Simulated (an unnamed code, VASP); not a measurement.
# Sc3AlP: VASP beside the unnamed code

File INCAR:

```
PREC = Accurate
ENCUT = 600
EDIFF = 1E-6
ISMEAR = 0
SIGMA = 0.1
LREAL = False
LASPH = True
NELM = 60
ALGO = Normal
ISIF = 3
LWAVE = False
LCHARG = False
GGA = PE
IBRION = 2
NSW = 90
EDIFFG = -0.04
```

KPOINTS

```
Automatic mesh
0
Gamma
  6 6 4
```

The input POSCAR:

```
Sc3AlP
1.0
    4.2991916800      0.0000000000      0.0000000000
   -2.1495958400      3.7232092100      0.0000000000
    0.0000000000      0.0000000000      5.1598958200
Sc Al P
3 1 1
Direct
    0.6666666700      0.3333333300      0.2489190000
    0.6666666700      0.3333333300      0.7510810000
    0.0000000000      0.0000000000      0.0000000000
    0.3333333300      0.6666666700      0.0000000000
    0.0000000000      0.0000000000      0.5000000000
```

Input for the unnamed code:

```yaml
crystal:
  lattice:
    - [4.29919168, 0.0, 0.0]
    - [-2.14959584, 3.72320921, 0.0]
    - [0.0, 0.0, 5.15989582]
  atoms:
    - { symbol: Sc, position: [0.66666667, 0.33333333, 0.248919] }
    - { symbol: Sc, position: [0.66666667, 0.33333333, 0.751081] }
    - { symbol: Sc, position: [0.0, 0.0, 0.0] }
    - { symbol: Al, position: [0.33333333, 0.66666667, 0.0] }
    - { symbol: P, position: [0.0, 0.0, 0.5] }
basis:
  ecutwfc: 420
kpoints:
  mp_grid: { grid: [6, 6, 4] }
hamiltonian:
  xc: pbe
scf:
  occupations: { method: gaussian, width: 0.1 }
  lower_state_search: "off"
output:
  forces: true
  stress: true
  eigenvalues: true
relax:
  adjacent_minimum: "off"
  f_tol: 0.04
  max_steps: 70
  cell: { stress_tol: 0.4 }
```

Change from the starting cell: species swapped into the GaFe3As type (P-6m2, No. 187).

Alike in both runs: task relaxation of cell and atoms; functional PBE; k mesh 6 × 6 × 4; occupations gaussian, width 0.1 eV; no spin polarisation.

|  | VASP | unnamed code |
| --- | --- | --- |
| version | VASP 6.6.1 | unnamed code |
| potentials or method | VASP PAW PBE potentials, release 64 (Sc_sv, Al, P), cutoff 600 eV | scalar-relativistic, plane waves, PAW |
| valence electrons in the cell | 41 | 41 |

VASP gave:

```
gap on the k mesh at the Fermi level, each at its own relaxed structure (eV) : none
relaxed volume (Å³/atom)                                                     : 21.89
relaxed length of the cell vector where the two differ most in proportion (Å)              : 4.529
```

Problem. Estimate the unnamed code's values.

Solution. gap on the k mesh at the Fermi level, each at its own relaxed structure (eV): none; relaxed volume (Å³/atom): 21.85; relaxed length of the cell vector where the two differ most in proportion (Å): 4.524.

A gap of «none» marks a metal or a gap that the smearing closes.

Noted on VASP's run: the volume moved by over 15 %.

Cost of the runs:

|  | VASP | unnamed code |
| --- | --- | --- |
| wall time | not given | 62 s |
| run on | 1 core | 1 thread |
| processor | Intel Xeon 8259CL | Intel Xeon Platinum 8259CL (Skylake/Cascade Lake) |
| launch command | `mpirun -np 1 vasp_std > vasp.out` | `dft run input.yaml --threads 1 --pin off --max-ram 2560MiB --backend cpu --events-out ev --progress --plain --runs-dir out` |

Each time is that of a single run on a shared host, so it is rough. The unnamed code's time covers its whole relaxation, of 10 steps. The unnamed code was a development build.
